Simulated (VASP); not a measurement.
Runs of VASP 6.6.1 on TiAl3. The structure is that of space group R-3m (No. 166), or close to it. The cells are those of the table. 

```tsv
cell	further INCAR settings	gap on the mesh (eV)	pressure (GPa)
a = 3.979 Å, angles 82.7°, 4 atoms	ALGO = Fast; EDIFF = 1e-07; NBANDS = 18	none	6.1
a = 4.432 Å, angles 60.0°, 4 atoms	ALGO = Fast; EDIFF = 1e-07; NBANDS = 18	none	75.6
a = 3.953 Å, angles 92.7°, 4 atoms	ALGO = Fast; EDIFF = 1e-06; NBANDS = 18	none	0.9
a = 4.224 Å, angles 67.3°, 4 atoms	ALGO = Fast; EDIFF = 1e-07; NBANDS = 18	none	46.8
a = 4.044 Å, angles 101.4°, 4 atoms	ALGO = Fast; EDIFF = 1e-06; NBANDS = 18	none	12.5
a = 4.152 Å, angles 105.7°, 4 atoms	ALGO = Fast; EDIFF = 1e-06; NBANDS = 18	none	19.4
a = 4.060 Å, angles 75.7°, 4 atoms	ALGO = Fast; EDIFF = 1e-06; NBANDS = 18	none	(b)
a = 3.971 Å, angles 95.9°, 4 atoms	ALGO = Fast; EDIFF = 1e-06; NBANDS = 18	none	(a)
```

Alike in all rows: task single point; level PBEsol; potentials or basis VASP PAW PBE potentials, release 64 (Ti_sv, Al); no spin polarisation; k mesh 14 × 14 × 14; cutoff (eV) 520; smearing gaussian 0.15 eV.

Problem. Estimate the missing entries.

Solution. (a) 3.8; (b) 21.2.

Caveats: the PAW data sets were made with another functional, which shifts forces and pressure a little; the cell stands under pressure (at least some runs).

A gap of «none» marks levels without a gap at the run's occupations.

Cost: 8 timed runs behind this (PBEsol single point; inputs of 4 atoms) took 5.4 to 30 min of wall time each (median 14 min), on one MPI rank of AMD EPYC 7R43 (Zen 3) or AMD EPYC 9R45 (Zen 5). Launch command: `mpirun -np 1 vasp_std > vasp.out`. The hosts were shared, so the times are rough.
